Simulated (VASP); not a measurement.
# InSb in VASP: further runs

The runs below take InSb through single point, with PBE+D3(BJ).

Program: VASP 6.6.1. These are calculated values, not measurements. Logs are shortened: lines on timing, memory, paths and dates and some standing lists are left out, and cuts for length are marked.

### 1 The cell of the first run

The cell holds a slab with vacuum, 4 atoms: a = 4.645 Å, b = 4.645 Å, c = 19.049 Å, α = 90.00°, β = 90.00°, γ = 120.00°.

### 2 Single point, PBE+D3(BJ) (layers slid over each other)

The input, INCAR:

```
PREC = Accurate
ENCUT = 400
EDIFF = 1E-6
ISMEAR = 0
SIGMA = 0.05
LREAL = F
LASPH = T
NELM = 120
ALGO = Normal
ISIF = 2
LWAVE = F
LCHARG = F
LDIPOL = T
IDIPOL = 3
DIPOL = 0.5 0.5 0.377
GGA = PE
IVDW = 12
NBANDS = 26
GGA_COMPAT = F
NELMDL = -8
```

The input, KPOINTS:

```
regular mesh
0
Gamma
  6 6 1
```

The input, POSCAR:

```
InSb
1.0
    4.6453220850      0.0000000000      0.0000000000
   -2.3226610425      4.0229669344      0.0000000000
    0.0000000000      0.0000000000     19.0491155792
In Sb
2 2
Direct
    0.3333333333      0.6666666667      0.2768925291
    0.8888888889      0.7777777778      0.5170379453
    0.6666666667      0.3333333333      0.2362314398
    0.5555555556      1.1111111111      0.4763768560
```

Potentials or basis: VASP PAW PBE potentials, release 64 (In_d, Sb).

Started as:

```console
$ cat potpaw_PBE.64/In_d/POTCAR potpaw_PBE.64/Sb/POTCAR > POTCAR
$ mpirun -np 1 vasp_std > vasp.out
```

OUTCAR:

```text
PREC = Accurate
   ENCUT = 400
   EDIFF = 1E-6
   ISMEAR = 0
   LREAL = F
   LASPH = T
   NELM = 120
   ISIF = 2
   GGA = PE
   IVDW = 12
   NELMDL = -8
 IVDW          = 12

 ion  position               nearest neighbor table
   1  0.333  0.667  0.277-   3 2.79   3 2.79   3 2.79
   2  0.889  0.778  0.517-   4 2.79   4 2.79   4 2.79
   3  0.667  0.333  0.236-   1 2.79   1 2.79   1 2.79
   4  0.556  0.111  0.476-   2 2.79   2 2.79   2 2.79

  LATTYP: Found a hexagonal cell.
 ALAT       =     4.6453220850
 C/A-ratio  =     4.1007093223

  Lattice vectors:

 A1 = (   4.6453220850,   0.0000000000,   0.0000000000)
 A2 = (  -2.3226610425,   4.0229669344,   0.0000000000)
 A3 = (   0.0000000000,   0.0000000000,  19.0491155792)

Analysis of symmetry for initial positions (statically):
=====================================================================
 Subroutine PRICEL returns:
 Original cell was already a primitive cell.

 Routine SETGRP: Setting up the symmetry group for a
 hexagonal supercell.

 Subroutine GETGRP returns: Found  2 space group operations
 (whereof  2 operations were pure point group operations)
 out of a pool of 24 trial point group operations.

The static configuration has the point symmetry C_1h.

Analysis of symmetry for dynamics (positions and initial velocities):
=====================================================================
 Subroutine PRICEL returns:
 Original cell was already a primitive cell.

 Routine SETGRP: Setting up the symmetry group for a
 hexagonal supercell.

 Subroutine GETGRP returns: Found  2 space group operations
 (whereof  2 operations were pure point group operations)
 out of a pool of 24 trial point group operations.

The dynamic configuration has the point symmetry C_1h.

 Subroutine INISYM returns: Found  2 space group operations
 (whereof  2 operations are pure point group operations),
 and found     1 'primitive' translations

----------------------------------------------------------------------------------------

                                     Primitive cell

  volume of cell :     355.9894

  direct lattice vectors                    reciprocal lattice vectors
     4.645322085  0.000000000  0.000000000     0.215270326  0.124286381  0.000000000
    -2.322661043  4.022966934  0.000000000     0.000000000  0.248572761  0.000000000
     0.000000000  0.000000000 19.049115579     0.000000000  0.000000000  0.052495876

  length of vectors
[... 71 lines left out ...]
   LASPH  =      T    aspherical Exc in radial PAW
   ENCUT  =  400.0 eV  29.40 Ry    5.42 a.u.   7.58  7.58 31.06*2*pi/ulx,y,z
   NELM   =    120;   NELMIN=  2; NELMDL= -8     # of ELM steps
   EDIFF  = 0.1E-05   stopping-criterion for ELM
   LREAL  =      F    real-space projection
[... 7 lines left out ...]
   TEBEG  =    0.0;   TEEND  =   0.0 temperature during run
   PSTRESS=    0.0 pullay stress
   NELECT =      36.0000    total number of electrons
   NUPDOWN=      -1.0000    fix difference up-down
   EMIN   =  10.00;   EMAX   =-10.00  energy-range for DOS
   EFERMI =   0.00;   METHOD = LEGACY
   ISMEAR =     0;   SIGMA  =   0.05  broadening in eV -4-tet -1-fermi 0-gaus
   EFERMI_NEDOS =   21; number of points for ismear=-14 and -15
   IALGO  =     38    algorithm
   IMIX   =      4    mixing-type and parameters
     AMIX     =   0.40;   BMIX     =  1.00
     AMIX_MAG =   1.60;   BMIX_MAG =  1.00
  volume/ion in A,a.u.               =      89.00       600.58
  Fermi-wavevector in a.u.,A,eV,Ry     =   0.762717  1.441326  7.915011  0.581737
  Thomas-Fermi vector in A             =   1.862240
   LORBIT       =      0    0 simple, 1 ext, 2 COOP (PROOUT), +10 PAW based schemes
   GGA     = PE    functional components
   LHFCALC =     F    Hartree Fock is set to
   AEXX    =    0.0000 exact exchange contribution
   IVDW    =    12    specifies the selected vdW correction
   LEPSILON=     F    determine dielectric tensor
   LRPA    =     F    only Hartree local field effects (RPA)
 non-spin polarized calculation
 Gauss-broadening in eV      SIGMA  =   0.05
  energy-cutoff  :      400.00
  volume of cell :      355.99
 maximum number of plane-waves:      6493
   NGX = 15   NGY = 15   NGZ = 63

 number of electron      36.0000003 magnetization

 dipolmoment           0.000000      0.000000     -0.119511 electrons x Angstroem

 Free energy of the ion-electron system (eV)
  ---------------------------------------------------
  ext. energy  EPLUGINS =         0.00000000
  ---------------------------------------------------
  free energy    TOTEN  =       -12.40069484 eV

  energy without entropy =      -12.40066129  energy(sigma->0) =      -12.40067806

 E-fermi :  -0.7863     XC(G=0):  -4.1626

 val. band max:       -0.8924227473   @ k =   0.3333   0.3333   0.0000
 cond. band min:      -0.6878300508   @ k =   0.0000   0.0000   0.0000
 fundamental gap:      0.2045926965
 Fermi energy:        -0.7862730717

 k-point     1 :       0.0000    0.0000    0.0000
  band No.  band energies     occupation
      1     -15.6641      2.00000
      2     -15.6031      2.00000
      3     -15.6023      2.00000
      4     -15.5319      2.00000
      5     -15.5297      2.00000
      6     -15.1753      2.00000
[... 366 lines left out ...]
     25       4.3124      0.00000
     26       4.9141      0.00000

------------------------ aborting loop because EDIFF is reached ----------------------------------------

 vacuum level on the upper side and lower side of the slab       (xc-potential included)        -0.563         0.483

 Edisp (eV)   -0.78021

 E8    (eV) :    -0.3864

  FORCE on cell =-STRESS in cart. coord.  units (eV):
  Direction    XX          YY          ZZ          XY          YZ          ZX
  --------------------------------------------------------------------------------------
  -------------------------------------------------------------------------------------
  Total      -0.16406    -0.02946    -0.52114     0.00000    -0.23184     0.00000
  in kB      -0.73836    -0.13260    -2.34547     0.00000    -1.04343     0.00000
  external pressure =       -1.07 kB  Pullay stress =        0.00 kB

 VOLUME and BASIS-vectors are now :
 -----------------------------------------------------------------------------
  energy-cutoff  :      400.00
  volume of cell :      355.99
      direct lattice vectors                 reciprocal lattice vectors
     4.645322085  0.000000000  0.000000000     0.215270326  0.124286381  0.000000000
    -2.322661043  4.022966934  0.000000000     0.000000000  0.248572761  0.000000000
     0.000000000  0.000000000 19.049115579     0.000000000  0.000000000  0.052495876

 POSITION                                       TOTAL-FORCE (eV/Angst)
 -----------------------------------------------------------------------------------
     -0.00000      2.68198      5.27456        -0.000000      0.011150      0.171270
      2.32266      3.12897      9.84912        -0.000000      0.027934      0.053202
      2.32266      1.34099      4.50000         0.000000      0.046175     -0.028992
      2.32266      0.44700      9.07456         0.000000     -0.085259     -0.195480
 -----------------------------------------------------------------------------------
    total drift:                                0.000002     -0.000129     -0.000437

  FREE ENERGIE OF THE ION-ELECTRON SYSTEM (eV)
  ---------------------------------------------------
  free  energy   TOTEN  =       -13.1809024096 eV

  energy  without entropy=      -13.1808688583  energy(sigma->0) =      -13.18088563

 vacuum level on the upper side and lower side of the slab         3.022         4.167
```

Run time: 2.7 min. Hardware: 1 thread of Intel Xeon 8481C, shared host; peak memory 0.36 GiB.

What came out:

* Free energy: -13.1809 eV
* Largest force: 0.213 eV/Å
* Band gap on the k mesh: 0.20 eV (least direct gap 0.26 eV)
* Dispersion energy per atom: -0.195 eV

Forces in eV/Å, atoms in the order of the input:
```
In   0.000  0.011  0.171
In   0.000  0.028  0.053
Sb   0.000  0.046 -0.029
Sb   0.000 -0.085 -0.195
```

Levels at points of the mesh, in eV from the valence-band top:
| k point | band 15 | band 16 | band 17 | band 18 | band 19 | band 20 | band 21 | band 22 |
| --- | --- | --- | --- | --- | --- | --- | --- | --- |
| (0.00, 0.00, 0.00) | -0.59 | -0.58 | -0.06 | -0.06 | 0.20 | 0.69 | 2.24 | 3.47 |
| (0.50, 0.00, 0.00) | -1.75 | -1.37 | -1.20 | -0.39 | 0.50 | 1.40 | 1.75 | 2.39 |
| (0.00, 0.50, 0.00) | -1.75 | -1.23 | -1.21 | -0.66 | 0.79 | 1.29 | 1.69 | 2.37 |

Caveat: the cell differs from its parent crystal (layers slid over each other); semilocal functionals underestimate gaps, and a narrow one can read as zero; spin-orbit coupling is left out, which moves the levels of the heavy elements.

### 3 Single point, PBE+D3(BJ) (layers slid over each other)

The input, INCAR:

```
ALGO     = Normal         # electronic algorithm
DIPOL    = 0.5 0.5 0.377
EDIFF    = 1E-6           # SCF threshold, eV
ENCUT    = 400            # plane-wave cutoff, eV
GGA      = PE             # functional
GGA_COMPAT= F            
IDIPOL   = 3            
ISIF     = 2              # what is computed and relaxed
ISMEAR   = 0              # smearing method
IVDW     = 12             # dispersion correction
LASPH    = T              # aspherical terms in the spheres
LCHARG   = F              # write CHGCAR
LDIPOL   = T            
LREAL    = F              # projectors in reciprocal space
LWAVE    = F              # write WAVECAR
NBANDS   = 26             # bands
NELM     = 120            # most SCF steps
NELMDL   = -8           
PREC     = Accurate       # precision mode
SIGMA    = 0.05           # smearing width, eV
```

The input, KPOINTS:

```
k-points
0
Gamma
  6 6 1
```

The input, POSCAR:

```
InSb
1.0
    4.6453220850      0.0000000000      0.0000000000
   -2.3226610425      4.0229669344      0.0000000000
    0.0000000000      0.0000000000     19.0491155792
In Sb
2 2
Direct
    0.3333333333      0.6666666667      0.2768925291
    1.1111111111      1.2222222222      0.5170379453
    0.6666666667      0.3333333333      0.2362314398
    0.7777777778      1.5555555556      0.4763768560
```

Potentials or basis: VASP PAW PBE potentials, release 64 (In_d, Sb).

Started as:

```console
$ cat potpaw_PBE.64/In_d/POTCAR potpaw_PBE.64/Sb/POTCAR > POTCAR
$ mpirun -np 1 vasp_std > vasp.out
```

OUTCAR:

```text
EDIFF = 1E-6
   ENCUT = 400
   GGA = PE
   ISIF = 2
   ISMEAR = 0
   IVDW = 12
   LASPH = T
   LREAL = F
   NELM = 120
   NELMDL = -8
   PREC = Accurate
 IVDW          = 12

 ion  position               nearest neighbor table
   1  0.333  0.667  0.277-   3 2.79   3 2.79   3 2.79
   2  0.111  0.222  0.517-   4 2.79   4 2.79   4 2.79
   3  0.667  0.333  0.236-   1 2.79   1 2.79   1 2.79
   4  0.778  0.556  0.476-   2 2.79   2 2.79   2 2.79

  LATTYP: Found a hexagonal cell.
 ALAT       =     4.6453220850
 C/A-ratio  =     4.1007093223
[... 569 lines left out ...]
  --------------------------------------------------------------------------------------
  -------------------------------------------------------------------------------------
  Total      -0.13011    -0.11269    -0.46438     0.00000     0.15589     0.00000
  in kB      -0.58557    -0.50720    -2.08998     0.00000     0.70159     0.00000
  external pressure =       -1.06 kB  Pullay stress =        0.00 kB

 VOLUME and BASIS-vectors are now :
 -----------------------------------------------------------------------------
  energy-cutoff  :      400.00
  volume of cell :      355.99
      direct lattice vectors                 reciprocal lattice vectors
     4.645322085  0.000000000  0.000000000     0.215270326  0.124286381  0.000000000
    -2.322661043  4.022966934  0.000000000     0.000000000  0.248572761  0.000000000
     0.000000000  0.000000000 19.049115579     0.000000000  0.000000000  0.052495876

 POSITION                                       TOTAL-FORCE (eV/Angst)
 -----------------------------------------------------------------------------------
     -0.00000      2.68198      5.27456         0.000000      0.021727      0.152532
      0.00000      0.89399      9.84912         0.000000     -0.034593      0.057212
      2.32266      1.34099      4.50000         0.000000     -0.058271     -0.025240
      2.32266      2.23498      9.07456        -0.000000      0.071137     -0.184504
 -----------------------------------------------------------------------------------
    total drift:                               -0.000001     -0.000105     -0.000432

  FREE ENERGIE OF THE ION-ELECTRON SYSTEM (eV)
  ---------------------------------------------------
  free  energy   TOTEN  =       -13.1730063538 eV

  energy  without entropy=      -13.1729817418  energy(sigma->0) =      -13.17299405

 vacuum level on the upper side and lower side of the slab         3.041         4.131
```

OSZICAR:

```text
N       E                     dE             d eps       ncg     rms          rms(c)
DAV:   1     0.237624905517E+03    0.23762E+03   -0.12530E+04   748   0.907E+02
DAV:   2     0.668944343855E+01   -0.23094E+03   -0.22714E+03   762   0.259E+02
DAV:   3    -0.121758660473E+02   -0.18865E+02   -0.18794E+02   844   0.101E+02
[... 17 lines left out ...]
DAV:  21    -0.123922228306E+02   -0.42467E-04   -0.11568E-06   618   0.475E-03    0.160E-03
DAV:  22    -0.123922391031E+02   -0.16273E-04   -0.48845E-07   596   0.322E-03    0.466E-04
DAV:  23    -0.123922437741E+02   -0.46709E-05   -0.26881E-07   532   0.178E-03    0.706E-04
DAV:  24    -0.123922448465E+02   -0.10724E-05   -0.59889E-08   552   0.926E-04    0.178E-04
DAV:  25    -0.123922451069E+02   -0.26048E-06   -0.21539E-08   606   0.582E-04
   1 F= -.13173006E+02 E0= -.13172994E+02  d E =-.246121E-04
```

It took 4.7 min on 1 thread of Intel Xeon 8481C, shared host; peak memory 0.37 GiB.

Results:

| Item | Value |
| --- | --- |
| Free energy | -13.1730 eV |
| Largest force | 0.198 eV/Å |
| Band gap on the k mesh | 0.21 eV (least direct gap 0.31 eV) |
| Dispersion energy per atom | -0.195 eV |

Forces on the atoms (eV/Å):
```
In   0.000  0.022  0.153
In   0.000 -0.035  0.057
Sb   0.000 -0.058 -0.025
Sb   0.000  0.071 -0.185
```

Levels at points of the mesh, in eV from the valence-band top:
```csv
k point,band 15,band 16,band 17,band 18,band 19,band 20,band 21,band 22
"(0.00, 0.00, 0.00)",-0.58,-0.56,-0.10,-0.10,0.21,0.64,2.27,3.47
"(0.50, 0.00, 0.00)",-1.73,-1.32,-1.20,-0.60,0.70,1.28,1.72,2.32
"(0.00, 0.50, 0.00)",-1.74,-1.34,-1.25,-0.41,0.49,1.28,1.83,2.40
```

Caveat: the cell differs from its parent crystal (layers slid over each other); semilocal functionals underestimate gaps, and a narrow one can read as zero; spin-orbit coupling is left out, which moves the levels of the heavy elements.
